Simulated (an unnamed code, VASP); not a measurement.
# One calculation of YbTl2ClO4, two programs

```xyz
8
Lattice="3.9151 0.0000 0.0000 0.0000 3.9151 0.0000 0.0000 0.0000 8.4462" Properties=species:S:1:pos:R:3 pbc="T T T"
Yb    0.0000    0.0000    0.0000
Tl    1.9575    1.9575    6.1405
Tl    1.9575    1.9575    2.3057
O     1.9575    0.0000    7.1309
O     0.0000    1.9575    7.1309
O     1.9575    0.0000    1.3153
O     0.0000    1.9575    1.3153
Cl    0.0000    0.0000    4.2231
```

Alike in both runs: functional r2SCAN; k mesh 5 × 5 × 2; no spin polarisation.

The unnamed code relaxed the structure, and its values are those at the end. VASP's run is a single point on that final structure, the one shown.

|  | VASP | unnamed code |
| --- | --- | --- |
| version | VASP 6.6.1 | unnamed code |
| potentials or method | VASP PAW PBE potentials, release 64 (Yb, Tl_d, O, Cl) | PAW plane waves |
| plane-wave cutoff (eV) | 880 | 500 |
| occupations | fermi-dirac, width 0.1 eV | fermi-dirac |
| valence electrons in the cell | 81 | 81 |

|  | VASP | unnamed code | unnamed code less VASP |
| --- | --- | --- | --- |
| gap on the k mesh at the Fermi level (eV) | none | none | - |
| pressure (GPa) | 0.6 | 0.0 | -0.59 |
| rms of the force components (eV/Å) | 0.024 | 0.000 | -0.0242 |

VASP's potentials were made for PBE, not for r2SCAN. A gap of «none» marks a metal or a gap that the smearing closes.

The k mesh is coarse, so the values compare programs but aren't converged. Neither program's run includes spin-orbit coupling.

How long it took:

|  | unnamed code | VASP |
| --- | --- | --- |
| wall time | 73 s | not given |
| run on | 1 thread | 4 cores (one MPI rank each) |
| processor | Intel Xeon 6975P-C (Granite Rapids) | Intel Xeon Platinum 8488C (Sapphire Rapids) |
| launch command | `dft run input.yaml --threads 1 --pin off --max-ram 2560MiB --backend cpu --events-out ev --progress --plain --runs-dir out` | `mpirun -np 4 vasp_std > vasp.out` |

Each run was timed once on a host shared with other jobs, which can slow it. The unnamed code's time covers its whole relaxation, of 8 steps. The unnamed code was a development build.
